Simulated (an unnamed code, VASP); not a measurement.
## GaMo in VASP and in the unnamed code

```
Ga Mo
1.0
     2.87096    0.00000    0.00000
    -1.43548    2.48632    0.00000
     0.00000    0.00000    4.37728
Ga Mo
1 1
Direct
  0.00000 0.00000 0.00000
  0.66667 0.33333 0.50000
```

Alike in both runs: functional PBE; k mesh 24 × 24 × 12; occupations gaussian, width 0.1 eV; no spin polarisation.

The unnamed code relaxed the structure, and its values are those at the end. VASP's run is a single point on that final structure, the one shown.

```csv
,VASP,unnamed code
version,VASP 6.6.1,unnamed code
potentials or method,"VASP PAW PBE potentials, release 64 (Ga_d, Mo_sv)","scalar-relativistic, plane waves, PAW"
plane-wave cutoff (eV),520,420
valence electrons in the cell,27,27
```

|  | VASP | unnamed code | unnamed code less VASP |
| --- | --- | --- | --- |
| gap on the k mesh at the Fermi level (eV) | none | none | - |
| pressure (GPa) | 0.4 | 0.0 | -0.40 |

A gap of «none» marks a metal or a gap that the smearing closes.

How long it took:

|  | VASP | unnamed code |
| --- | --- | --- |
| wall time | not given | 140 s |
| run on | 1 core | 1 thread |
| processor | Intel Xeon 6975P-C (Granite Rapids) | Arm Neoverse V1 |
| launch command | `mpirun -np 1 vasp_std > vasp.out` | `dft run input.yaml --threads 1 --pin off --max-ram 2560MiB --backend cpu --events-out ev --progress --plain --runs-dir out` |

Each time is that of a single run on a host shared with other jobs, which can slow it. The unnamed code's time covers its whole relaxation, of 5 steps. The unnamed code was a development build. These times show the scale of the cost.
